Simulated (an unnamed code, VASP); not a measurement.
GaP in VASP and in the unnamed code

File INCAR:

```
SYSTEM = GaP
  PREC = Accurate
  ENCUT = 500
  EDIFF = 1E-6
  ISMEAR = -1
  SIGMA = 0.02
  LREAL = .FALSE.
  LASPH = .TRUE.
  NELM = 120
  ALGO = Normal
  ISIF = 2
  LWAVE = .FALSE.
  LCHARG = .TRUE.
  GGA = PE
  LELF = .TRUE.
  LVHAR = .TRUE.
  NBANDS = 16
  GGA_COMPAT = .FALSE.
```

File KPOINTS:

```
Automatic mesh
0
G
  8 8 8
  0 0 0
```

File POSCAR:

```
GaP
1.0
   -0.0511634625      2.7287438107      2.7287438107
    2.7287438107     -0.0511634625      2.7287438107
    2.7287438107      2.7287438107     -0.0511634625
Ga P
1 1
Direct
   -0.0011616816     -0.0011616816     -0.0011616816
    0.2511616816      0.2511616816      0.2511616816
```

Input for the unnamed code:

```yaml
crystal:
  lattice:
    - [-0.0511634625, 2.7287438107, 2.7287438107]
    - [2.7287438107, -0.0511634625, 2.7287438107]
    - [2.7287438107, 2.7287438107, -0.0511634625]
  atoms:
    - { symbol: Ga, position: [-0.0011616816, -0.0011616816, -0.0011616816] }
    - { symbol: P, position: [0.2511616816, 0.2511616816, 0.2511616816] }
kpoints:
  mp_grid: { grid: [8, 8, 8] }
  band_path:
    path:
      - [0.0, 0.0, 0.0]
      - [-0.5, -0.5, 0.0]
      - [-0.375, -0.375, 0.25]
      - [-0.375, 0.0, 0.375]
      - [0.0, 0.0, 0.5]
      - [-0.5, -0.25, 0.25]
      - [0.5, 0.5, 0.5]
    npoints: 1
hamiltonian:
  xc: pbe
scf:
  occupations: { method: fermi_dirac, width: 0.02 }
  n_extra_bands: 4
output:
  forces: true
  stress: true
  eigenvalues: true
```

Change from the starting cell: epitaxial_111 strain +2.0%.

Alike in both runs: task single point; functional PBE; k mesh 8 × 8 × 8; occupations fermi-dirac, width 0.02 eV; no spin polarisation.

|  | VASP | unnamed code |
| --- | --- | --- |
| version | VASP 6.6.1 | unnamed code |
| potentials or method | VASP PAW PBE potentials, release 64 (Ga_d, P) | plane waves, PAW |
| plane-wave cutoff (eV) | 500 | 420 |
| valence electrons in the cell | 18 | 18 |

|  | VASP | unnamed code | unnamed code less VASP |
| --- | --- | --- | --- |
| gap on the k mesh at the Fermi level (eV) | 1.19 | 1.20 | +0.004 |
| pressure (GPa) | -0.1 | -0.1 | +0.06 |
| traceless stress, the component that is largest in VASP (GPa) | 1.21 | 1.22 | +0.004 |
| rms of the force components (eV/Å) | 0.011 | 0.012 | +0.0012 |

Atom by atom the forces differ by 0.001 eV/Å (rms over components).

Cost of the runs:

- unnamed code: 1.6 s of wall time on 2 threads of an AMD EPYC 7R13 (Zen 3), started by `dft run input.yaml --threads 2 --pin off --max-ram 29491MiB --backend cpu --events-out ev --progress --plain --runs-dir out`.

Each run was timed once on a shared host, so it is rough. A time includes anything else that the run computed. The unnamed code was a development build.
